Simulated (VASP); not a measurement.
# K in VASP: single point with PBE

Aim: the single point of K with PBE.

Program: VASP 6.6.1. These are calculated values, not measurements. Logs are shortened: lines on timing, memory, paths and dates and some standing lists are left out, and cuts for length are marked.

## (1) The cell of the first run

The cell holds a sublattice, 2 atoms: a = 8.232 Å, b = 8.232 Å, c = 8.232 Å, α = 60.00°, β = 60.00°, γ = 60.00°.

## (2) Single point, PBE

INCAR

```
SYSTEM = K
ALGO     = Normal         ! electronic algorithm
EDIFF    = 1E-6           ! SCF threshold, eV
ENCUT    = 400            ! plane-wave cutoff, eV
GGA      = PE             ! functional
GGA_COMPAT= .FALSE.      
ISIF     = 2              ! what is computed and relaxed
ISMEAR   = 0              ! smearing method
LASPH    = .TRUE.         ! aspherical terms in the spheres
LCHARG   = .FALSE.        ! write CHGCAR
LREAL    = .FALSE.        ! projectors in reciprocal space
LWAVE    = .FALSE.        ! write WAVECAR
NBANDS   = 16             ! bands
NELM     = 120            ! most SCF steps
PREC     = Accurate       ! precision mode
SIGMA    = 0.1            ! smearing width, eV
```

KPOINTS

```
k-points
0
G
  4 4 4
  0 0 0
```

POSCAR

```
K
1.0
    0.0000000000      5.8210290000      5.8210290000
    5.8210290000      0.0000000000      5.8210290000
    5.8210290000      5.8210290000      0.0000000000
K
2
Direct
    0.7500000000      0.7500000000      0.7500000000
    0.2500000000      0.2500000000      0.2500000000
```

Potentials or basis: VASP PAW PBE potentials, release 64 (K_sv).

Launch:

```
cat potpaw_PBE.64/K_sv/POTCAR > POTCAR
mpirun -np 1 vasp_std > vasp.out
```

OUTCAR:

```text
SYSTEM = K
   EDIFF = 1E-6
   ENCUT = 400
   GGA = PE
   ISIF = 2
   ISMEAR = 0
   LASPH = .TRUE.
   LREAL = .FALSE.
   NELM = 120
   PREC = Accurate

 ion  position               nearest neighbor table
   1  0.750  0.750  0.750-
   2  0.250  0.250  0.250-

  LATTYP: Found a face centered cubic cell.
 ALAT       =    11.6420580000

  Lattice vectors:

 A1 = (   0.0000000000,   5.8210290000,   5.8210290000)
 A2 = (   5.8210290000,   0.0000000000,   5.8210290000)
 A3 = (   5.8210290000,   5.8210290000,   0.0000000000)

Analysis of symmetry for initial positions (statically):
=====================================================================
 Subroutine PRICEL returns following result:

  LATTYP: Found a simple cubic cell.
 ALAT       =     5.8210290000

  Lattice vectors:

 A1 = (  -5.8210290000,   0.0000000000,   0.0000000000)
 A2 = (   0.0000000000,   0.0000000000,   5.8210290000)
 A3 = (   0.0000000000,   5.8210290000,   0.0000000000)

   2 primitive cells build up your supercell.

 Routine SETGRP: Setting up the symmetry group for a
 face centered cubic supercell.

 Subroutine GETGRP returns: Found 48 space group operations
 (whereof 48 operations were pure point group operations)
 out of a pool of 48 trial point group operations.

The static configuration has the point symmetry O_h .

Analysis of symmetry for dynamics (positions and initial velocities):
=====================================================================
 Subroutine PRICEL returns following result:

  LATTYP: Found a simple cubic cell.
 ALAT       =     5.8210290000

  Lattice vectors:

 A1 = (  -5.8210290000,   0.0000000000,   0.0000000000)
 A2 = (   0.0000000000,   0.0000000000,   5.8210290000)
 A3 = (   0.0000000000,   5.8210290000,   0.0000000000)

   2 primitive cells build up your supercell.

 Routine SETGRP: Setting up the symmetry group for a
 face centered cubic supercell.

 Subroutine GETGRP returns: Found 48 space group operations
 (whereof 48 operations were pure point group operations)
 out of a pool of 48 trial point group operations.

The dynamic configuration has the point symmetry O_h .

 Subroutine INISYM returns: Found 48 space group operations
 (whereof 48 operations are pure point group operations),
 and found     2 'primitive' translations

----------------------------------------------------------------------------------------

                                     Primitive cell

  volume of cell :     197.2420

  direct lattice vectors                    reciprocal lattice vectors
    -5.821029000  0.000000000  0.000000000    -0.171790932  0.000000000  0.000000000
     0.000000000  0.000000000  5.821029000     0.000000000  0.000000000  0.171790932
     0.000000000  5.821029000  0.000000000     0.000000000  0.171790932  0.000000000

  length of vectors
     5.821029000  5.821029000  5.821029000     0.171790932  0.171790932  0.171790932

  position of ions in fractional coordinates (direct lattice)
     0.500000000  0.500000000  0.500000000

  ion indices of the primitive-cell ions
   primitive index   ion index
                 1           1

----------------------------------------------------------------------------------------

 KPOINTS: k-points

Automatic generation of k-mesh.
 Grid dimensions read from file:
 generate k-points for:    4    4    4

 Generating k-lattice:

  Cartesian coordinates                     Fractional coordinates (reciprocal lattice)
    -0.021473867  0.021473867  0.021473867     0.250000000  0.000000000  0.000000000
     0.021473867 -0.021473867  0.021473867     0.000000000  0.250000000  0.000000000
     0.021473867  0.021473867 -0.021473867     0.000000000  0.000000000  0.250000000

  Length of vectors
     0.037193828  0.037193828  0.037193828

  Shift w.r.t. Gamma in fractional coordinates (k-lattice)
     0.000000000  0.000000000  0.000000000

 Subroutine IBZKPT returns following result:
 ===========================================

 Found      8 irreducible k-points:

 Following reciprocal coordinates:
            Coordinates               Weight
  0.000000  0.000000  0.000000      1.000000
  0.250000  0.000000  0.000000      8.000000
  0.500000  0.000000  0.000000      4.000000
  0.250000  0.250000  0.000000      6.000000
  0.500000  0.250000  0.000000     24.000000
 -0.250000  0.250000  0.000000     12.000000
  0.500000  0.500000  0.000000      3.000000
 -0.250000  0.500000  0.250000      6.000000
   k-points           NKPTS =      8   k-points in BZ     NKDIM =      8   number of bands    NBANDS=     16
   number of dos      NEDOS =    301   number of ions     NIONS =      2
   total plane-waves  NPLWV = 157464
   dimension x,y,z NGX =    54 NGY =   54 NGZ =   54
   dimension x,y,z NGXF=   108 NGYF=  108 NGZF=  108
   ions per type =               2
   NGX,Y,Z   is equivalent  to a cutoff of  10.91, 10.91, 10.91 a.u.
   NGXF,Y,Z  is equivalent  to a cutoff of  21.81, 21.81, 21.81 a.u.
 SYSTEM =  K
   PREC   = accura    normal or accurate (medium, high low for compatibility)
   ISTART =      0    job   : 0-new  1-cont  2-samecut
   ICHARG =      2    charge: 1-file 2-atom 10-const
   ISPIN  =      1    spin polarized calculation?
   LNONCOLLINEAR =      F non collinear calculations
   LSORBIT =      F    spin-orbit coupling
   LASPH  =      T    aspherical Exc in radial PAW
   ENCUT  =  400.0 eV  29.40 Ry    5.42 a.u.  13.42 13.42 13.42*2*pi/ulx,y,z
   NELM   =    120;   NELMIN=  2; NELMDL= -5     # of ELM steps
   EDIFF  = 0.1E-05   stopping-criterion for ELM
   LREAL  =      F    real-space projection
   EDIFFG = 0.1E-04   stopping-criterion for IOM
   NSW    =      0    number of steps for IOM
   IBRION =     -1    ionic relax: 0-MD 1-quasi-New 2-CG
   NFREE  =      0    steps in history (QN), initial steepest desc. (CG)
   ISIF   =      2    stress and relaxation
   ISYM   =      2    0-nonsym 1-usesym 2-fastsym
   POTIM  = 0.5000    time-step for ionic-motion
   TEBEG  =    0.0;   TEEND  =   0.0 temperature during run
   PSTRESS=    0.0 pullay stress
   NELECT =      18.0000    total number of electrons
   NUPDOWN=      -1.0000    fix difference up-down
   EMIN   =  10.00;   EMAX   =-10.00  energy-range for DOS
   EFERMI =   0.00;   METHOD = LEGACY
   ISMEAR =     0;   SIGMA  =   0.10  broadening in eV -4-tet -1-fermi 0-gaus
   EFERMI_NEDOS =   21; number of points for ismear=-14 and -15
   IALGO  =     38    algorithm
   IMIX   =      4    mixing-type and parameters
     AMIX     =   0.40;   BMIX     =  1.00
     AMIX_MAG =   1.60;   BMIX_MAG =  1.00
  volume/ion in A,a.u.               =     197.24      1331.05
  Fermi-wavevector in a.u.,A,eV,Ry     =   0.585000  1.105490  4.656255  0.342225
  Thomas-Fermi vector in A             =   1.630917
   LORBIT       =      0    0 simple, 1 ext, 2 COOP (PROOUT), +10 PAW based schemes
   GGA     = PE    functional components
   LHFCALC =     F    Hartree Fock is set to
   AEXX    =    0.0000 exact exchange contribution
   IVDW    =     0    specifies the selected vdW correction
   LEPSILON=     F    determine dielectric tensor
   LRPA    =     F    only Hartree local field effects (RPA)
 non-spin polarized calculation
 Gauss-broadening in eV      SIGMA  =   0.10
  energy-cutoff  :      400.00
  volume of cell :      394.48
 maximum number of plane-waves:      7239
 NGX is ok and might be reduce to    54
   NGX = 27   NGY = 27   NGZ = 27

 number of electron      17.9999995 magnetization

 Free energy of the ion-electron system (eV)
  ---------------------------------------------------
  ext. energy  EPLUGINS =         0.00000000
  ---------------------------------------------------
  free energy    TOTEN  =        -1.24183155 eV

  energy without entropy =       -1.23479415  energy(sigma->0) =       -1.23831285

 E-fermi :  -1.3763     XC(G=0):  -3.7093

 val. band max:       -1.6058845431   @ k =   0.5000   0.5000   0.0000
 cond. band min:      -1.3058157890   @ k =  -0.2500   0.5000   0.2500
 fundamental gap:      0.3000687540
 Fermi energy:        -1.3762719177

 k-point     1 :       0.0000    0.0000    0.0000
  band No.  band energies     occupation
      1     -34.3422      2.00000
      2     -34.3420      2.00000
      3     -17.8053      2.00000
      4     -17.8053      2.00000
      5     -17.8053      2.00000
      6     -17.8031      2.00000
[... 8 lines left out ...]
     15       0.6882      0.00000
     16       0.7226      0.00000

 k-point     2 :       0.2500    0.0000    0.0000
  band No.  band energies     occupation
      1     -34.3421      2.00000
      2     -34.3420      2.00000
      3     -17.8050      2.00000
      4     -17.8049      2.00000
      5     -17.8049      2.00000
      6     -17.8035      2.00000
[... 8 lines left out ...]
     15       0.7295      0.00000
     16       1.2214      0.00000

 k-point     3 :       0.5000    0.0000    0.0000
  band No.  band energies     occupation
      1     -34.3421      2.00000
      2     -34.3421      2.00000
      3     -17.8042      2.00000
      4     -17.8042      2.00000
      5     -17.8042      2.00000
      6     -17.8042      2.00000
[... 8 lines left out ...]
     15       0.7438      0.00000
     16       0.7438      0.00000

 k-point     4 :       0.2500    0.2500    0.0000
  band No.  band energies     occupation
      1     -34.3421      2.00000
      2     -34.3421      2.00000
      3     -17.8054      2.00000
      4     -17.8054      2.00000
      5     -17.8044      2.00000
      6     -17.8040      2.00000
[... 8 lines left out ...]
     15       1.1860      0.00000
     16       1.6404      0.00000

 k-point     5 :       0.5000    0.2500    0.0000
  band No.  band energies     occupation
      1     -34.3421      2.00000
      2     -34.3421      2.00000
      3     -17.8052      2.00000
      4     -17.8051      2.00000
      5     -17.8051      2.00000
      6     -17.8033      2.00000
[... 8 lines left out ...]
     15       1.0771      0.00000
     16       1.5951      0.00000

 k-point     6 :      -0.2500    0.2500    0.0000
  band No.  band energies     occupation
      1     -34.3421      2.00000
      2     -34.3421      2.00000
      3     -17.8055      2.00000
      4     -17.8043      2.00000
      5     -17.8043      2.00000
      6     -17.8041      2.00000
[... 8 lines left out ...]
     15       1.1665      0.00000
     16       1.3553      0.00000

 k-point     7 :       0.5000    0.5000    0.0000
  band No.  band energies     occupation
      1     -34.3421      2.00000
      2     -34.3421      2.00000
      3     -17.8057      2.00000
      4     -17.8055      2.00000
      5     -17.8055      2.00000
      6     -17.8030      2.00000
[... 8 lines left out ...]
     15       1.3935      0.00000
     16       2.0801      0.00000

 k-point     8 :      -0.2500    0.5000    0.2500
  band No.  band energies     occupation
      1     -34.3421      2.00000
      2     -34.3421      2.00000
      3     -17.8056      2.00000
      4     -17.8056      2.00000
      5     -17.8042      2.00000
      6     -17.8042      2.00000
[... 8 lines left out ...]
     15       1.0825      0.00000
     16       1.0825      0.00000

------------------------ aborting loop because EDIFF is reached ----------------------------------------

  FORCE on cell =-STRESS in cart. coord.  units (eV):
  Direction    XX          YY          ZZ          XY          YZ          ZX
  --------------------------------------------------------------------------------------
  -------------------------------------------------------------------------------------
  Total       -1.1115478     -1.1115478     -1.1115478      0.0000000     -0.0000000      0.0000000
  in kB       -4.5144979     -4.5144979     -4.5144979      0.0000000     -0.0000000      0.0000000
  external PRESSURE =      -4.5144979 kB  Pullay stress =       0.0000000 kB

 VOLUME and BASIS-vectors are now :
 -----------------------------------------------------------------------------
  energy-cutoff  :      400.00
  volume of cell :      394.48
      direct lattice vectors                 reciprocal lattice vectors
     0.000000000  5.821029000  5.821029000    -0.085895466  0.085895466  0.085895466
     5.821029000  0.000000000  5.821029000     0.085895466 -0.085895466  0.085895466
     5.821029000  5.821029000  0.000000000     0.085895466  0.085895466 -0.085895466

 POSITION                                       TOTAL-FORCE (eV/Angst)
 -----------------------------------------------------------------------------------
      8.73154      8.73154      8.73154        -0.000000     -0.000000     -0.000000
      2.91051      2.91051      2.91051         0.000000      0.000000      0.000000
 -----------------------------------------------------------------------------------
    total drift:                                0.000000      0.000000      0.000000

  FREE ENERGIE OF THE ION-ELECTRON SYSTEM (eV)
  ---------------------------------------------------
  free  energy   TOTEN  =        -1.2418315549 eV

  energy  without entropy=       -1.2347941533  energy(sigma->0) =       -1.23831285
```

Run time: 46 s. Hardware: 1 thread of Intel Xeon Platinum 8375C at 2.90GHz (Ice Lake), shared host; peak memory 0.35 GiB.

Results:

```yaml
Free_energy: -1.2418 eV
Pressure: -0.5 GPa
Band_gap_on_the_k_mesh: zero (bands 9 and 10 overlap by 0.34 eV)
```

The gap in the log of VASP goes by the Fermi energy; the results here count the filled bands.